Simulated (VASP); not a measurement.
Input of a VASP 6.6.1 run:

File POSCAR:

```
CdSiP2
1.0
   -2.8468551603      2.8468551603      5.2420618463
    2.8468551603     -2.8468551603      5.2420618463
    2.8468551603      2.8468551603     -5.2420618463
Cd Si P
2 2 4
Direct
    0.7500000000      0.2500000000      0.5000000000
    0.0000000000      0.0000000000      0.0000000000
    0.5000000000      0.5000000000      0.0000000000
    0.2500000000      0.7500000000      0.5000000000
    0.8750000000      0.8288409898      0.4538409898
    0.1711590102      0.6250000000      0.0461590102
    0.3750000000      0.4211590102      0.5461590102
    0.5788409898      0.1250000000      0.9538409898
```

Contents of INCAR.step1:

```
ALGO = Normal ; EDIFF = 1E-5
ENCUT = 550 ; GGA = PE
GGA_COMPAT = False ; ISMEAR = 0
LASPH = True ; LCHARG = False
LREAL = False ; LWAVE = True
NBANDS = 36 ; NELM = 120
PREC = Accurate ; SIGMA = 0.01
```

File INCAR.step2:

```
ALGO = Normal ; EDIFF = 1E-6
ENCUT = 550 ; GGA_COMPAT = False
ISIF = 2 ; ISMEAR = 0
ISTART = 1 ; LASPH = True
LCHARG = False ; LMIXTAU = True
LREAL = False ; LWAVE = False
METAGGA = R2SCAN ; NBANDS = 36
NELM = 120 ; PREC = Accurate
SIGMA = 0.01
```

File KPOINTS:

```
k-points
0
Gamma
  6 6 6
```

Potentials or basis: VASP PAW PBE potentials, release 64 (Cd, Si, P).

Launch:

```console
$ cat potpaw_PBE.64/Cd/POTCAR potpaw_PBE.64/Si/POTCAR potpaw_PBE.64/P/POTCAR > POTCAR
$ cp INCAR.step1 INCAR
$ mpirun -np 1 vasp_std > vasp.out
$ cp INCAR.step2 INCAR
$ mpirun -np 1 vasp_std > vasp.out
```

**Question.** What does it give for the pressure?

**Answer.** -0.1 GPa.

**Question.** Estimate the band gap on the k mesh.

**Answer.** 1.61 eV.

**Question.** Estimate the largest force.

**Answer.** 0.057 eV/Å.

Forces in eV/Å, atoms in the order of the input:
```
Cd   0.000  0.000  0.000
Cd   0.000  0.000  0.000
Si   0.000  0.000  0.000
Si   0.000  0.000  0.000
P   -0.057  0.000  0.000
P    0.000  0.057  0.000
P    0.057  0.000  0.000
P    0.000 -0.057  0.000
```

Caveat: the PAW data sets were made with another functional, which shifts forces and pressure a little. A k mesh can miss the band edges.

A run of the r2SCAN single point behind this (8 atoms in its input) took 11 min of wall time on one MPI rank of Intel Xeon 6975P-C (Granite Rapids). The host was shared with other jobs.
